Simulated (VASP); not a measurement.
# PtSe2 in VASP: notebook

The runs below take PtSe2 through single point, with PBE, LDA, r2SCAN.

All numbers are computed with VASP 6.6.1; they aren't measurements. Logs are shortened: lines on timing, memory, paths and dates and some standing lists are left out, and cuts for length are marked.

## (1) The cell of the first run

The cell holds a slab with vacuum, 3 atoms: a = 3.703 Å, b = 3.703 Å, c = 30.062 Å, α = 90.00°, β = 90.00°, γ = 120.00°.

## (2) Single point, PBE

Contents of INCAR:

```
PREC = Accurate ; ENCUT = 520
EDIFF = 1E-7 ; ISMEAR = -1
SIGMA = 0.02 ; LREAL = F
LASPH = T ; NELM = 100
ALGO = Normal ; ISIF = 2
LWAVE = F ; LCHARG = F
LDIPOL = T ; IDIPOL = 3
DIPOL = 0.5 0.5 0.299 ; GGA = PE
NBANDS = 18
```

Contents of KPOINTS:

```
regular mesh
0
Gamma
  12 12 1
```

Contents of POSCAR:

```
PtSe2
1.0
    3.7027871645      0.0000000000      0.0000000000
   -1.8513935822      3.2067077492      0.0000000000
    0.0000000000      0.0000000000     30.0620632936
Pt Se
1 2
Direct
    0.0000000000      0.0000000000      0.2993806484
    0.3333333333      0.6666666667      0.3432359925
    0.6666666667      0.3333333333      0.2555253042
```

Potentials or basis: VASP PAW PBE potentials, release 64 (Pt, Se).

The run is started by

```bash
$ cat potpaw_PBE.64/Pt/POTCAR potpaw_PBE.64/Se/POTCAR > POTCAR
$ mpirun -np 1 vasp_std > vasp.out
```

OUTCAR:

```text
PREC = Accurate
   ENCUT = 520
   EDIFF = 1E-7
   ISMEAR = -1
   LREAL = F
   LASPH = T
   NELM = 100
   ISIF = 2
   GGA = PE

 ion  position               nearest neighbor table
   1  0.000  0.000  0.299-   2 2.51   2 2.51   2 2.51   3 2.51   3 2.51   3 2.51
   2  0.333  0.667  0.343-   1 2.51   1 2.51   1 2.51
   3  0.667  0.333  0.256-   1 2.51   1 2.51   1 2.51

  LATTYP: Found a hexagonal cell.
 ALAT       =     3.7027871645
 C/A-ratio  =     8.1187662045

  Lattice vectors:

 A1 = (   3.7027871645,   0.0000000000,   0.0000000000)
 A2 = (  -1.8513935822,   3.2067077492,   0.0000000000)
 A3 = (   0.0000000000,   0.0000000000,  30.0620632936)

Analysis of symmetry for initial positions (statically):
=====================================================================
 Subroutine PRICEL returns:
 Original cell was already a primitive cell.

 Routine SETGRP: Setting up the symmetry group for a
 hexagonal supercell.

 Subroutine GETGRP returns: Found 12 space group operations
 (whereof  6 operations were pure point group operations)
 out of a pool of 24 trial point group operations.

The static configuration has the point symmetry C_3v.
 The point group associated with its full space group is D_3d.

Analysis of symmetry for dynamics (positions and initial velocities):
=====================================================================
 Subroutine PRICEL returns:
 Original cell was already a primitive cell.

 Routine SETGRP: Setting up the symmetry group for a
 hexagonal supercell.

 Subroutine GETGRP returns: Found 12 space group operations
 (whereof  6 operations were pure point group operations)
 out of a pool of 24 trial point group operations.

The dynamic configuration has the point symmetry C_3v.
 The point group associated with its full space group is D_3d.

 Subroutine INISYM returns: Found 12 space group operations
 (whereof  6 operations are pure point group operations),
 and found     1 'primitive' translations

----------------------------------------------------------------------------------------

                                     Primitive cell

  volume of cell :     356.9496

  direct lattice vectors                    reciprocal lattice vectors
     3.702787165  0.000000000  0.000000000     0.270066832  0.155923158  0.000000000
    -1.851393582  3.206707749  0.000000000     0.000000000  0.311846317  0.000000000
     0.000000000  0.000000000 30.062063294     0.000000000  0.000000000  0.033264516

  length of vectors
     3.702787165  3.702787164 30.062063294     0.311846317  0.311846317  0.033264516

  position of ions in fractional coordinates (direct lattice)
     0.000000000  0.000000000  0.299380648
     0.333333333  0.666666667  0.343235992
     0.666666667  0.333333333  0.255525304

  ion indices of the primitive-cell ions
   primitive index   ion index
                 1           1
                 2           2
                 3           3

----------------------------------------------------------------------------------------

 KPOINTS: regular mesh

Automatic generation of k-mesh.
 Grid dimensions read from file:
 generate k-points for:   12   12    1

 Generating k-lattice:

  Cartesian coordinates                     Fractional coordinates (reciprocal lattice)
     0.022505569  0.012993597  0.000000000     0.083333333 -0.000000000  0.000000000
     0.000000000  0.025987193  0.000000000     0.000000000  0.083333333  0.000000000
     0.000000000  0.000000000  0.033264516     0.000000000  0.000000000  1.000000000

  Length of vectors
     0.025987193  0.025987193  0.033264516

  Shift w.r.t. Gamma in fractional coordinates (k-lattice)
     0.000000000  0.000000000  0.000000000

 Subroutine IBZKPT returns following result:
 ===========================================

 Found     19 irreducible k-points:

 Following reciprocal coordinates:
            Coordinates               Weight
  0.000000  0.000000  0.000000      1.000000
  0.083333  0.000000  0.000000      6.000000
  0.166667  0.000000  0.000000      6.000000
  0.250000 -0.000000  0.000000      6.000000
  0.333333 -0.000000  0.000000      6.000000
  0.416667  0.000000  0.000000      6.000000
[... 11 lines left out ...]
  0.333333  0.250000  0.000000     12.000000
  0.333333  0.333333  0.000000      2.000000
   k-points           NKPTS =     19   k-points in BZ     NKDIM =     19   number of bands    NBANDS=     18
   number of dos      NEDOS =    301   number of ions     NIONS =      3
   total plane-waves  NPLWV = 175616
   dimension x,y,z NGX =    28 NGY =   28 NGZ =  224
   dimension x,y,z NGXF=    56 NGYF=   56 NGZF=  448
   ions per type =               1   2
   NGX,Y,Z   is equivalent  to a cutoff of  12.57, 12.57, 12.39 a.u.
   NGXF,Y,Z  is equivalent  to a cutoff of  25.14, 25.14, 24.77 a.u.
 SYSTEM =  unknown system
   PREC   = accura    normal or accurate (medium, high low for compatibility)
   ISTART =      0    job   : 0-new  1-cont  2-samecut
   ICHARG =      2    charge: 1-file 2-atom 10-const
   ISPIN  =      1    spin polarized calculation?
   LNONCOLLINEAR =      F non collinear calculations
   LSORBIT =      F    spin-orbit coupling
   LASPH  =      T    aspherical Exc in radial PAW
   ENCUT  =  520.0 eV  38.22 Ry    6.18 a.u.   6.88  6.88 55.90*2*pi/ulx,y,z
   NELM   =    100;   NELMIN=  2; NELMDL= -5     # of ELM steps
   EDIFF  = 0.1E-06   stopping-criterion for ELM
   LREAL  =      F    real-space projection
   EDIFFG = 0.1E-05   stopping-criterion for IOM
   NSW    =      0    number of steps for IOM
   IBRION =     -1    ionic relax: 0-MD 1-quasi-New 2-CG
   NFREE  =      0    steps in history (QN), initial steepest desc. (CG)
   ISIF   =      2    stress and relaxation
   ISYM   =      2    0-nonsym 1-usesym 2-fastsym
   POTIM  = 0.5000    time-step for ionic-motion
   TEBEG  =    0.0;   TEEND  =   0.0 temperature during run
   PSTRESS=    0.0 pullay stress
   NELECT =      22.0000    total number of electrons
   NUPDOWN=      -1.0000    fix difference up-down
   EMIN   =  10.00;   EMAX   =-10.00  energy-range for DOS
   EFERMI =   0.00;   METHOD = LEGACY
   ISMEAR =    -1;   SIGMA  =   0.02  broadening in eV -4-tet -1-fermi 0-gaus
   EFERMI_NEDOS =   21; number of points for ismear=-14 and -15
   IALGO  =     38    algorithm
   IMIX   =      4    mixing-type and parameters
     AMIX     =   0.40;   BMIX     =  1.00
     AMIX_MAG =   1.60;   BMIX_MAG =  1.00
  volume/ion in A,a.u.               =     118.98       802.94
  Fermi-wavevector in a.u.,A,eV,Ry     =   0.646666  1.222022  5.689644  0.418177
  Thomas-Fermi vector in A             =   1.714723
   LORBIT       =      0    0 simple, 1 ext, 2 COOP (PROOUT), +10 PAW based schemes
   GGA     = PE    functional components
[... 5 lines left out ...]
 non-spin polarized calculation
  energy-cutoff  :      520.00
  volume of cell :      356.95
 maximum number of plane-waves:      9674
 NGX is ok and might be reduce to    28
   NGX = 13   NGY = 13   NGZ =111

 dipolmoment           0.000000      0.000000     -0.000005 electrons x Angstroem

 number of electron      22.0000000 magnetization

 dipolmoment           0.000000      0.000000      0.000003 electrons x Angstroem

 Free energy of the ion-electron system (eV)
  ---------------------------------------------------
  ext. energy  EPLUGINS =         0.00000000
  ---------------------------------------------------
  free energy    TOTEN  =       -14.28393199 eV

  energy without entropy =      -14.28393199  energy(sigma->0) =      -14.28393199

 E-fermi :  -3.2867     XC(G=0):  -2.2596

 val. band max:       -3.7637861149   @ k =   0.0833   0.0000   0.0000
 cond. band min:      -2.3807066178   @ k =   0.2500  -0.0000   0.0000
 fundamental gap:      1.3830794971
 Fermi energy:        -3.2867356738

 k-point     1 :       0.0000    0.0000    0.0000
  band No.  band energies     occupation
      1     -17.8513      2.00000
      2     -16.0513      2.00000
      3      -8.9411      2.00000
      4      -8.9052      2.00000
      5      -8.9052      2.00000
      6      -6.6694      2.00000
[... 10 lines left out ...]
     17       1.9003      0.00000
     18       2.3254      0.00000

 k-point     2 :       0.0833    0.0000    0.0000
  band No.  band energies     occupation
      1     -17.7755      2.00000
      2     -16.0554      2.00000
      3      -8.9226      2.00000
      4      -8.8636      2.00000
      5      -8.8597      2.00000
      6      -6.7743      2.00000
[... 10 lines left out ...]
     17       2.2362      0.00000
     18       2.4677      0.00000

 k-point     3 :       0.1667    0.0000    0.0000
  band No.  band energies     occupation
      1     -17.5575      2.00000
      2     -16.0680      2.00000
      3      -8.9435      2.00000
      4      -8.7394      2.00000
      5      -8.6482      2.00000
      6      -7.1585      2.00000
[... 10 lines left out ...]
     17       2.5628      0.00000
     18       2.6545      0.00000

 k-point     4 :       0.2500   -0.0000    0.0000
  band No.  band energies     occupation
      1     -17.2286      2.00000
      2     -16.0887      2.00000
      3      -8.9458      2.00000
      4      -8.5960      2.00000
      5      -8.4012      2.00000
      6      -7.7316      2.00000
[... 270 lines left out ...]
      4      -8.6582      2.00000
      5      -8.2170      2.00000
      6      -7.5203      2.00000
[... 10 lines left out ...]
     17       4.6812      0.00000
     18       4.7530      0.00000

 k-point    18 :       0.3333    0.2500    0.0000
  band No.  band energies     occupation
      1     -16.2338      2.00000
      2     -16.1606      2.00000
      3      -9.3281      2.00000
      4      -8.6896      2.00000
      5      -8.3112      2.00000
      6      -7.3609      2.00000
[... 10 lines left out ...]
     17       4.8948      0.00000
     18       5.3273      0.00000

 k-point    19 :       0.3333    0.3333    0.0000
  band No.  band energies     occupation
      1     -16.1659      2.00000
      2     -16.1658      2.00000
      3      -9.0838      2.00000
      4      -8.7109      2.00000
      5      -8.7109      2.00000
      6      -7.2582      2.00000
[... 10 lines left out ...]
     17       5.0197      0.00000
     18       5.2521      0.00000

------------------------ aborting loop because EDIFF is reached ----------------------------------------

 vacuum level on the upper side and lower side of the slab       (xc-potential included)        -0.007        -0.007

  FORCE on cell =-STRESS in cart. coord.  units (eV):
  Direction    XX          YY          ZZ          XY          YZ          ZX
  --------------------------------------------------------------------------------------
  -------------------------------------------------------------------------------------
  Total        1.1971448      1.1971448      0.4471230      0.0000000      0.0000000      0.0000000
  in kB        5.3734144      5.3734144      2.0069229      0.0000000      0.0000000      0.0000000
  external PRESSURE =       4.2512506 kB  Pullay stress =       0.0000000 kB

 VOLUME and BASIS-vectors are now :
 -----------------------------------------------------------------------------
  energy-cutoff  :      520.00
  volume of cell :      356.95
      direct lattice vectors                 reciprocal lattice vectors
     3.702787165  0.000000000  0.000000000     0.270066832  0.155923158  0.000000000
    -1.851393582  3.206707749  0.000000000     0.000000000  0.311846317  0.000000000
     0.000000000  0.000000000 30.062063294     0.000000000  0.000000000  0.033264516

 POSITION                                       TOTAL-FORCE (eV/Angst)
 -----------------------------------------------------------------------------------
      0.00000      0.00000      9.00000        -0.000000     -0.000000     -0.000000
     -0.00000      2.13781     10.31838         0.000000      0.000000      0.174937
      1.85139      1.06890      7.68162         0.000000     -0.000000     -0.174937
 -----------------------------------------------------------------------------------
    total drift:                               -0.000000      0.000000      0.000046

  FREE ENERGIE OF THE ION-ELECTRON SYSTEM (eV)
  ---------------------------------------------------
  free  energy   TOTEN  =       -14.2839319862 eV

  energy  without entropy=      -14.2839319862  energy(sigma->0) =      -14.28393199

 vacuum level on the upper side and lower side of the slab         1.886         1.886
```

Wall time 3.4 min (1 thread of Intel Xeon Platinum 8259CL at 2.50GHz (Skylake/Cascade Lake), shared host); peak memory 0.5 GiB.

Results:

```yaml
Free_energy: -14.2839 eV
Largest_force: 0.175 eV/Å
Band_gap_on_the_k_mesh: 1.38 eV, indirect (least direct gap 1.67 eV)
```

Forces in eV/Å, atoms in the order of the input:
```
Pt   0.000  0.000  0.000
Se   0.000  0.000  0.175
Se   0.000  0.000 -0.175
```

Caveat: spin-orbit coupling is left out, which moves the levels of the heavy elements.

## (3) Single point, LDA

Contents of INCAR:

```
  PREC = Accurate
  ENCUT = 520
  EDIFF = 1E-6
  ISMEAR = 0
  SIGMA = 0.01
  LREAL = False
  LASPH = True
  NELM = 60
  ALGO = Normal
  ISIF = 2
  LWAVE = False
  LCHARG = False
  LDIPOL = True
  IDIPOL = 3
  DIPOL = 0.5 0.5 0.299
  GGA = CA
  NBANDS = 18
```

Contents of KPOINTS:

```
Automatic mesh
0
Gamma
  12 12 1
```

POSCAR is that of step 2.

Potentials or basis: VASP PAW LDA potentials, release 64 (Pt, Se).

The run is started by

```bash
$ cat potpaw_LDA.64/Pt/POTCAR potpaw_LDA.64/Se/POTCAR > POTCAR
$ mpirun -np 1 vasp_std > vasp.out
```

It took 2.6 min on 1 thread of Intel Xeon Platinum 8259CL at 2.50GHz (Skylake/Cascade Lake), shared host; peak memory 0.39 GiB.

Results (log left out):

```
Free energy            : -16.7870 eV
Largest force          : 0.492 eV/Å
Band gap on the k mesh : 1.31 eV, indirect (least direct gap 1.61 eV)
```

Forces on the atoms (eV/Å):
```
Pt   0.000  0.000  0.000
Se   0.000  0.000 -0.492
Se   0.000  0.000  0.492
```

Levels at points of the mesh, in eV from the valence-band top:
```tsv
k point	band 9	band 10	band 11	band 12	band 13	band 14
(0.00, 0.00, 0.00)	-0.71	0.00	0.00	2.97	2.97	4.50
(0.50, 0.00, 0.00)	-1.98	-1.82	-1.47	2.38	2.70	4.59
```

Caveat: spin-orbit coupling is left out, which moves the levels of the heavy elements.

(Continued in part 2 of 2.)
